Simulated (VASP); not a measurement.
# HfN in VASP: further runs

HfN is run at these levels: r2SCAN; tasks: single point.

Program: VASP 6.6.1. These are calculated values, not measurements. Logs are shortened: lines on timing, memory, paths and dates and some standing lists are left out, and cuts for length are marked.

### 1 The cell of the first run

It takes space group Fm-3m (No. 225, cubic). The conventional cell has a = 4.382 Å, b = 4.382 Å, c = 4.382 Å, α = 90.00°, β = 90.00°, γ = 90.00°. Hf (site symmetry m-3m) has 6 N at 2.19 Å within 2.9 Å. Within 2.9 Å of N (site symmetry m-3m) lie 6 Hf at 2.19 Å.

### 2 Single point, r2SCAN (strain -0.030 along x and y, -0.030 along z)

POSCAR reads:

```
HfN
1.0
    0.0000000000      2.1912300000      2.1912300000
    2.1912300000      0.0000000000      2.1912300000
    2.1912300000      2.1912300000      0.0000000000
Hf N
1 1
Direct
    0.0000000000      0.0000000000      0.0000000000
    0.5000000000      0.5000000000      0.5000000000
```

INCAR.step1 reads:

```
SYSTEM = HfN
ALGO     = Normal         ! electronic algorithm
EDIFF    = 1E-4           ! SCF threshold, eV
ENCUT    = 520            ! plane-wave cutoff, eV
GGA      = PE             ! functional
ISMEAR   = 0              ! smearing method
LASPH    = .TRUE.         ! aspherical terms in the spheres
LCHARG   = .FALSE.        ! write CHGCAR
LREAL    = .FALSE.        ! projectors in reciprocal space
LWAVE    = .TRUE.         ! write WAVECAR
NBANDS   = 14             ! bands
NELM     = 60             ! most SCF steps
PREC     = Accurate       ! precision mode
SIGMA    = 0.15           ! smearing width, eV
```

INCAR.step2 reads:

```
SYSTEM = HfN
ALGO     = Normal         ! electronic algorithm
EDIFF    = 1E-6           ! SCF threshold, eV
ENCUT    = 520            ! plane-wave cutoff, eV
ISIF     = 2              ! what is computed and relaxed
ISMEAR   = 0              ! smearing method
ISTART   = 1            
LASPH    = .TRUE.         ! aspherical terms in the spheres
LCHARG   = .FALSE.        ! write CHGCAR
LMIXTAU  = .TRUE.       
LREAL    = .FALSE.        ! projectors in reciprocal space
LWAVE    = .FALSE.        ! write WAVECAR
METAGGA  = R2SCAN         ! meta-GGA
NBANDS   = 14             ! bands
NELM     = 60             ! most SCF steps
PREC     = Accurate       ! precision mode
SIGMA    = 0.15           ! smearing width, eV
```

KPOINTS reads:

```
k-points
0
G
  18 18 18
  0 0 0
```

Potentials or basis: VASP PAW PBE potentials, release 64 (Hf_pv, N).

Command:

```
$ cat potpaw_PBE.64/Hf_pv/POTCAR potpaw_PBE.64/N/POTCAR > POTCAR
$ cp INCAR.step1 INCAR
$ mpirun -np 1 vasp_std > vasp.out
$ cp INCAR.step2 INCAR
$ mpirun -np 1 vasp_std > vasp.out
```

OUTCAR:

```text
SYSTEM = HfN
   EDIFF = 1E-6
   ENCUT = 520
   ISIF = 2
   ISMEAR = 0
   ISTART = 1
   LASPH = .TRUE.
   LREAL = .FALSE.
   METAGGA = R2SCAN
   NELM = 60
   PREC = Accurate

 ion  position               nearest neighbor table
   1  0.000  0.000  0.000-   2 2.19   2 2.19   2 2.19   2 2.19   2 2.19   2 2.19
   2  0.500  0.500  0.500-   1 2.19   1 2.19   1 2.19   1 2.19   1 2.19   1 2.19

  LATTYP: Found a face centered cubic cell.
 ALAT       =     4.3824600000

  Lattice vectors:

 A1 = (   0.0000000000,   2.1912300000,   2.1912300000)
 A2 = (   2.1912300000,   0.0000000000,   2.1912300000)
 A3 = (   2.1912300000,   2.1912300000,   0.0000000000)

Analysis of symmetry for initial positions (statically):
=====================================================================
 Subroutine PRICEL returns:
 Original cell was already a primitive cell.

 Routine SETGRP: Setting up the symmetry group for a
 face centered cubic supercell.

 Subroutine GETGRP returns: Found 48 space group operations
 (whereof 48 operations were pure point group operations)
 out of a pool of 48 trial point group operations.

The static configuration has the point symmetry O_h .

Analysis of symmetry for dynamics (positions and initial velocities):
=====================================================================
 Subroutine PRICEL returns:
 Original cell was already a primitive cell.

 Routine SETGRP: Setting up the symmetry group for a
 face centered cubic supercell.

 Subroutine GETGRP returns: Found 48 space group operations
 (whereof 48 operations were pure point group operations)
 out of a pool of 48 trial point group operations.

The dynamic configuration has the point symmetry O_h .

 Subroutine INISYM returns: Found 48 space group operations
 (whereof 48 operations are pure point group operations),
 and found     1 'primitive' translations

----------------------------------------------------------------------------------------

                                     Primitive cell

  volume of cell :      21.0423

  direct lattice vectors                    reciprocal lattice vectors
     0.000000000  2.191230000  2.191230000    -0.228182345  0.228182345  0.228182345
     2.191230000  0.000000000  2.191230000     0.228182345 -0.228182345  0.228182345
     2.191230000  2.191230000  0.000000000     0.228182345  0.228182345 -0.228182345

  length of vectors
     3.098867184  3.098867184  3.098867184     0.395223415  0.395223415  0.395223415

  position of ions in fractional coordinates (direct lattice)
     0.000000000  0.000000000  0.000000000
     0.500000000  0.500000000  0.500000000

  ion indices of the primitive-cell ions
   primitive index   ion index
                 1           1
                 2           2

----------------------------------------------------------------------------------------

 KPOINTS: k-points

Automatic generation of k-mesh.
 Grid dimensions read from file:
 generate k-points for:   18   18   18

 Generating k-lattice:

  Cartesian coordinates                     Fractional coordinates (reciprocal lattice)
    -0.012676797  0.012676797  0.012676797     0.055555556  0.000000000  0.000000000
     0.012676797 -0.012676797  0.012676797     0.000000000  0.055555556  0.000000000
     0.012676797  0.012676797 -0.012676797     0.000000000  0.000000000  0.055555556

  Length of vectors
     0.021956856  0.021956856  0.021956856

  Shift w.r.t. Gamma in fractional coordinates (k-lattice)
     0.000000000  0.000000000  0.000000000

 Subroutine IBZKPT returns following result:
 ===========================================

 Found    195 irreducible k-points:

 Following reciprocal coordinates:
            Coordinates               Weight
  0.000000  0.000000  0.000000      1.000000
  0.055556  0.000000  0.000000      8.000000
  0.111111  0.000000  0.000000      8.000000
  0.166667  0.000000  0.000000      8.000000
  0.222222  0.000000  0.000000      8.000000
  0.277778  0.000000  0.000000      8.000000
[... 16 lines left out ...]
 -0.277778  0.055556  0.000000     24.000000
 -0.222222  0.055556  0.000000     24.000000
 [... further k-points ...]
   k-points           NKPTS =    195   k-points in BZ     NKDIM =    195   number of bands    NBANDS=     14
   number of dos      NEDOS =    301   number of ions     NIONS =      2
   total plane-waves  NPLWV =  13824
   dimension x,y,z NGX =    24 NGY =   24 NGZ =   24
   dimension x,y,z NGXF=    48 NGYF=   48 NGZF=   48
   ions per type =               1   1
   NGX,Y,Z   is equivalent  to a cutoff of  12.88, 12.88, 12.88 a.u.
   NGXF,Y,Z  is equivalent  to a cutoff of  25.75, 25.75, 25.75 a.u.
 SYSTEM =  HfN
   PREC   = accura    normal or accurate (medium, high low for compatibility)
   ISTART =      1    job   : 0-new  1-cont  2-samecut
   ICHARG =      0    charge: 1-file 2-atom 10-const
   ISPIN  =      1    spin polarized calculation?
   LNONCOLLINEAR =      F non collinear calculations
   LSORBIT =      F    spin-orbit coupling
   LASPH  =      T    aspherical Exc in radial PAW
   ENCUT  =  520.0 eV  38.22 Ry    6.18 a.u.   5.76  5.76  5.76*2*pi/ulx,y,z
   NELM   =     60;   NELMIN=  2; NELMDL=  0     # of ELM steps
   EDIFF  = 0.1E-05   stopping-criterion for ELM
   LREAL  =      F    real-space projection
   EDIFFG = 0.1E-04   stopping-criterion for IOM
   NSW    =      0    number of steps for IOM
   IBRION =     -1    ionic relax: 0-MD 1-quasi-New 2-CG
   NFREE  =      0    steps in history (QN), initial steepest desc. (CG)
   ISIF   =      2    stress and relaxation
   ISYM   =      2    0-nonsym 1-usesym 2-fastsym
   POTIM  = 0.5000    time-step for ionic-motion
   TEBEG  =    0.0;   TEEND  =   0.0 temperature during run
   PSTRESS=    0.0 pullay stress
   NELECT =      15.0000    total number of electrons
   NUPDOWN=      -1.0000    fix difference up-down
   EMIN   =  10.00;   EMAX   =-10.00  energy-range for DOS
   EFERMI =   0.00;   METHOD = LEGACY
   ISMEAR =     0;   SIGMA  =   0.15  broadening in eV -4-tet -1-fermi 0-gaus
   EFERMI_NEDOS =   21; number of points for ismear=-14 and -15
   IALGO  =     38    algorithm
   IMIX   =      4    mixing-type and parameters
     AMIX     =   0.40;   BMIX     =  1.00
     AMIX_MAG =   1.60;   BMIX_MAG =  1.00
  volume/ion in A,a.u.               =      10.52        71.00
  Fermi-wavevector in a.u.,A,eV,Ry     =   1.462426  2.763585 29.098649  2.138690
  Thomas-Fermi vector in A             =   2.578641
   LORBIT       =      0    0 simple, 1 ext, 2 COOP (PROOUT), +10 PAW based schemes
   METAGGA = R2SCAN    functional components
   LHFCALC =     F    Hartree Fock is set to
   AEXX    =    0.0000 exact exchange contribution
   IVDW    =     0    specifies the selected vdW correction
   LEPSILON=     F    determine dielectric tensor
   LRPA    =     F    only Hartree local field effects (RPA)
 non-spin polarized calculation
 Gauss-broadening in eV      SIGMA  =   0.15
  energy-cutoff  :      520.00
  volume of cell :       21.04
 maximum number of plane-waves:       588
   NGX = 11   NGY = 11   NGZ = 11

 number of electron      15.0000002 magnetization

 Free energy of the ion-electron system (eV)
  ---------------------------------------------------
  ext. energy  EPLUGINS =         0.00000000
  ---------------------------------------------------
  free energy    TOTEN  =       -58.06792573 eV

  energy without entropy =      -58.06169469  energy(sigma->0) =      -58.06481021

 E-fermi :   9.3531     XC(G=0): -14.1088

 val. band max:        9.3229304609   @ k =   0.4444   0.2222   0.1111
 cond. band min:       9.3881627761   @ k =  -0.1111   0.0556   0.0000
 fundamental gap:      0.0652323152
 Fermi energy:         9.3530745781

 k-point     1 :       0.0000    0.0000    0.0000
  band No.  band energies     occupation
      1     -22.7960      2.00000
      2     -22.7960      2.00000
      3     -22.7960      2.00000
      4      -9.8850      2.00000
      5       5.8285      2.00000
      6       5.8285      2.00000
      7       5.8285      2.00000
      8       8.9699      1.99970
      9       8.9699      1.99970
     10       8.9699      1.99970
     11      11.6006      0.00000
     12      11.6006      0.00000
     13      12.3885      0.00000
     14      19.6552      0.00000

 k-point     2 :       0.0556    0.0000    0.0000
  band No.  band energies     occupation
      1     -22.8429      2.00000
      2     -22.7993      2.00000
      3     -22.7993      2.00000
      4      -9.7964      2.00000
      5       5.4960      2.00000
      6       5.6137      2.00000
      7       5.6137      2.00000
      8       9.0735      1.99161
      9       9.0913      1.98641
     10       9.0913      1.98641
     11      11.8815      0.00000
     12      11.8815      0.00000
     13      12.6148      0.00000
     14      19.9333      0.00000

 k-point     3 :       0.1111    0.0000    0.0000
  band No.  band energies     occupation
      1     -22.9754      2.00000
      2     -22.8088      2.00000
      3     -22.8088      2.00000
      4      -9.5409      2.00000
      5       4.6949      2.00000
      6       5.0925      2.00000
      7       5.0925      2.00000
      8       9.2817      1.49917
      9       9.4171      0.54604
     10       9.4171      0.54603
     11      12.6324      0.00000
     12      12.6324      0.00000
     13      13.2222      0.00000
     14      20.7199      0.00000
[... 324 lines left out ...]
 k-point    23 :      -0.2778    0.0556    0.0000
  band No.  band energies     occupation
      1     -23.7045      2.00000
      2     -22.9134      2.00000
      3     -22.8493      2.00000
      4      -7.9154      2.00000
      5       1.3405      2.00000
      6       2.9529      2.00000
      7       3.3468      2.00000
      8      10.3578      0.00000
      9      11.1843      0.00000
     10      12.2380      0.00000
     11      15.2300      0.00000
     12      16.4593      0.00000
     13      17.1961      0.00000
     14      20.8273      0.00000

 k-point    24 :      -0.2222    0.0556    0.0000
  band No.  band energies     occupation
      1     -23.4829      2.00000
      2     -22.8938      2.00000
      3     -22.8294      2.00000
      4      -8.4423      2.00000
      5       2.2252      2.00000
      6       3.4280      2.00000
      7       3.8966      2.00000
      8       9.8723      0.00000
      9      10.4504      0.00000
     10      11.4571      0.00000
     11      14.2173      0.00000
     12      15.6800      0.00000
     13      15.9793      0.00000
     14      20.8273      0.00000

 [... further k-points ...]
[... 5 lines left out ...]
  --------------------------------------------------------------------------------------
  -------------------------------------------------------------------------------------
  Total        4.0072666      4.0072666      4.0072666      0.0000000     -0.0000000     -0.0000000
  in kB      305.1159601    305.1159601    305.1159601      0.0000000     -0.0000000     -0.0000000
  external PRESSURE =     305.1159601 kB  Pullay stress =       0.0000000 kB

 VOLUME and BASIS-vectors are now :
 -----------------------------------------------------------------------------
  energy-cutoff  :      520.00
  volume of cell :       21.04
      direct lattice vectors                 reciprocal lattice vectors
     0.000000000  2.191230000  2.191230000    -0.228182345  0.228182345  0.228182345
     2.191230000  0.000000000  2.191230000     0.228182345 -0.228182345  0.228182345
     2.191230000  2.191230000  0.000000000     0.228182345  0.228182345 -0.228182345

 POSITION                                       TOTAL-FORCE (eV/Angst)
 -----------------------------------------------------------------------------------
      0.00000      0.00000      0.00000         0.000000     -0.000000      0.000000
      2.19123      2.19123      2.19123        -0.000000      0.000000     -0.000000
 -----------------------------------------------------------------------------------
    total drift:                                0.000000     -0.000000     -0.000000

  FREE ENERGIE OF THE ION-ELECTRON SYSTEM (eV)
  ---------------------------------------------------
  free  energy   TOTEN  =       -58.0679257321 eV

  energy  without entropy=      -58.0616946911  energy(sigma->0) =      -58.06481021
```

It took 5.6 min on 1 thread of Oxide Virtual Turin-like, shared host; peak memory 0.16 GiB.

Results:

| Item | Value |
| --- | --- |
| Free energy | -58.0679 eV |
| Pressure | 30.5 GPa |
| Band gap on the k mesh | zero (an odd number of electrons rules out a gap without spin polarisation) |

Levels at points of the mesh, in eV from the Fermi level:
```tsv
k point	band 4	band 5	band 6	band 7	band 8	band 9	band 10	band 11	band 12	band 13
(0.00, 0.00, 0.00)	-19.24	-3.52	-3.52	-3.52	-0.38	-0.38	-0.38	2.25	2.25	3.04
(0.50, 0.00, 0.00)	-15.98	-9.88	-7.14	-7.14	3.85	4.29	4.29	5.15	10.27	10.27
(0.50, 0.50, 0.00)	-18.19	-5.87	-4.32	-4.15	-4.15	4.66	6.32	6.32	6.98	9.81
```

Caveat: the cell differs from its parent crystal (strain -0.030 along x and y, -0.030 along z); the cell stands under pressure; the PAW data sets were made with another functional, which shifts forces and pressure a little; spin-orbit coupling is left out, which moves the levels of the heavy elements; an odd number of electrons without spin polarisation forces a metal; a magnetic or distorted state may lie lower.

[end of part 1 of 2]

The gap in the log of VASP goes by the Fermi energy; the results here count the filled bands.